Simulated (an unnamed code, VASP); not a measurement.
# B2Ru3 in VASP and in the unnamed code

```xyz
5
Lattice="3.6961 0.0000 0.0000 -1.8481 3.2009 0.0000 0.0000 0.0000 5.1912" Properties=species:S:1:pos:R:3 pbc="T T T"
B     1.8481    1.0670    2.5956
B     0.0000    2.1340    0.0000
Ru    0.0000    0.0000    3.7932
Ru    0.0000    0.0000    1.3980
Ru    1.8481    1.0670    0.0000
```

Change from the starting cell: species swapped into the Fe3Ge2 type (P-6m2, No. 187).

Alike in both runs: functional PBE; k mesh 5 × 5 × 4; occupations gaussian, width 0.2 eV; no spin polarisation.

The unnamed code relaxed the structure, and its values are those at the end. VASP's run is a single point on that final structure, the one shown.

|  | VASP | unnamed code |
| --- | --- | --- |
| version | VASP 6.6.1 | unnamed code |
| potentials or method | VASP PAW PBE potentials, release 64 (B, Ru_pv) | scalar-relativistic, plane waves, PAW |
| plane-wave cutoff (eV) | 500 | 420 |
| valence electrons in the cell | 48 | 54 |

|  | VASP | unnamed code | unnamed code less VASP |
| --- | --- | --- | --- |
| gap on the k mesh at the Fermi level (eV) | none | none | - |
| pressure (GPa) | 0.2 | 0.2 | -0.07 |
| rms of the force components (eV/Å) | 0.006 | 0.007 | +0.0009 |

A gap of «none» marks a metal or a gap that the smearing closes. The functional is the same, so the differences come from potentials, cutoffs and numerics. VASP's potentials hold 48 valence electrons a cell and the unnamed code's 54, so a difference there can come from the potentials and not from the codes.

The k mesh is coarse, so the values compare programs but aren't converged.

Run times:

- unnamed code: 24 s of wall time on 1 thread of an Intel Xeon Platinum 8259CL (Skylake/Cascade Lake), started by `dft run input.yaml --threads 1 --pin off --max-ram 2560MiB --backend cpu --events-out ev --progress --plain --runs-dir out`.

Each run was timed once on a host shared with other jobs, which can slow it. The unnamed code's time covers its whole relaxation, of 9 steps. The unnamed code was a development build. These times show the scale of the cost.
